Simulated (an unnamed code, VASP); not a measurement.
BaTe: VASP beside the unnamed code

The input POSCAR:

```
BaTe
1.0
    0.0000000000      3.5323868452      3.6030345821
    3.5323868452      0.0000000000      3.6030345821
    3.5323868452      3.5323868452      0.0000000000
Ba Te
1 1
Direct
    0.0000000000      0.0000000000      0.0000000000
    0.5000000000      0.5000000000      0.5000000000
```

Contents of INCAR.step1:

```
SYSTEM = BaTe
PREC     = Accurate       ! precision mode
ENCUT    = 520            ! plane-wave cutoff, eV
EDIFF    = 1E-5           ! SCF threshold, eV
ISMEAR   = 0              ! smearing method
SIGMA    = 0.01           ! smearing width, eV
LREAL    = .FALSE.        ! projectors in reciprocal space
LASPH    = .TRUE.         ! aspherical terms in the spheres
NELM     = 100            ! most SCF steps
ALGO     = Normal         ! electronic algorithm
ISIF     = 2              ! what is computed and relaxed
LWAVE    = .TRUE.         ! write WAVECAR
LCHARG   = .FALSE.        ! write CHGCAR
GGA      = PE             ! functional
NBANDS   = 15             ! bands
```

Contents of INCAR.step2:

```
SYSTEM = BaTe
PREC     = Accurate       ! precision mode
ENCUT    = 520            ! plane-wave cutoff, eV
EDIFF    = 1E-7           ! SCF threshold, eV
ISMEAR   = 0              ! smearing method
SIGMA    = 0.01           ! smearing width, eV
LREAL    = .FALSE.        ! projectors in reciprocal space
LASPH    = .TRUE.         ! aspherical terms in the spheres
NELM     = 100            ! most SCF steps
ALGO     = Normal         ! electronic algorithm
ISIF     = 2              ! what is computed and relaxed
LWAVE    = .FALSE.        ! write WAVECAR
LCHARG   = .FALSE.        ! write CHGCAR
GGA      = PE             ! functional
LHFCALC  = .TRUE.         ! exact exchange
HFSCREEN = 0.2079         ! screening, 1/A
PRECFOCK = Normal       
ISTART   = 1            
NBANDS   = 15             ! bands
```

File KPOINTS:

```
regular mesh
0
G
  4 4 4
  0 0 0
```

Input for the unnamed code:

```yaml
crystal:
  lattice:
    - [0.0, 3.5323868452, 3.6030345821]
    - [3.5323868452, 0.0, 3.6030345821]
    - [3.5323868452, 3.5323868452, 0.0]
  atoms:
    - { symbol: Ba, position: [0.0, 0.0, 0.0] }
    - { symbol: Te, position: [0.5, 0.5, 0.5] }
kpoints:
  mp_grid: { grid: [4, 4, 4] }
  band_path:
    path:
      - [0.0, 0.0, 0.0]
      - [0.5, 0.0, 0.5]
      - [0.625, 0.25, 0.625]
      - [0.375, 0.375, 0.75]
      - [0.5, 0.5, 0.5]
      - [0.5, 0.25, 0.75]
      - [0.5, 0.5, 0.0]
    npoints: 1
hamiltonian:
  xc: hse06
scf:
  occupations: { method: fixed }
  n_extra_bands: 4
output:
  forces: true
  stress: true
  eigenvalues: true
  write_density: true
  write_potential: true
  elf: true
  volumetric_format: npy
```

Change from the starting cell: uniaxial_z strain +2.0%.

Alike in both runs: task single point; functional HSE06; k mesh 4 × 4 × 4; no spin polarisation.

```csv
,VASP,unnamed code
version,VASP 6.6.1,unnamed code
potentials or method,"VASP PAW PBE potentials, release 64 (Ba_sv, Te)","plane waves, PAW"
plane-wave cutoff (eV),520,420
occupations,"gaussian, width 0.01 eV",fixed
valence electrons in the cell,16,26
```

```csv
,VASP,unnamed code,unnamed code less VASP
gap on the k mesh at the Fermi level (eV),2.33,2.37,+0.047
pressure (GPa),-0.6,-0.7,-0.19
"traceless stress, the component that is largest in VASP (GPa)",-0.70,-0.67,+0.034
```

VASP's potentials hold 16 valence electrons a cell and the unnamed code's 26, so a difference there can come from the potentials and not from the codes. The unnamed code's warnings: stress exchange threshold loose, stress scf threshold loose.

Spin-orbit coupling is off throughout.

Time and hardware:

- unnamed code: 171 s of wall time on 2 threads (processor not recorded), started by `dft run input.yaml --threads 2 --pin off --max-ram 2211MiB --backend cpu --events-out ev --progress --plain --runs-dir out`.

Each time is that of a single run on a shared host, so it is rough. A run may also have computed things that aren't shown. The unnamed code was a development build.
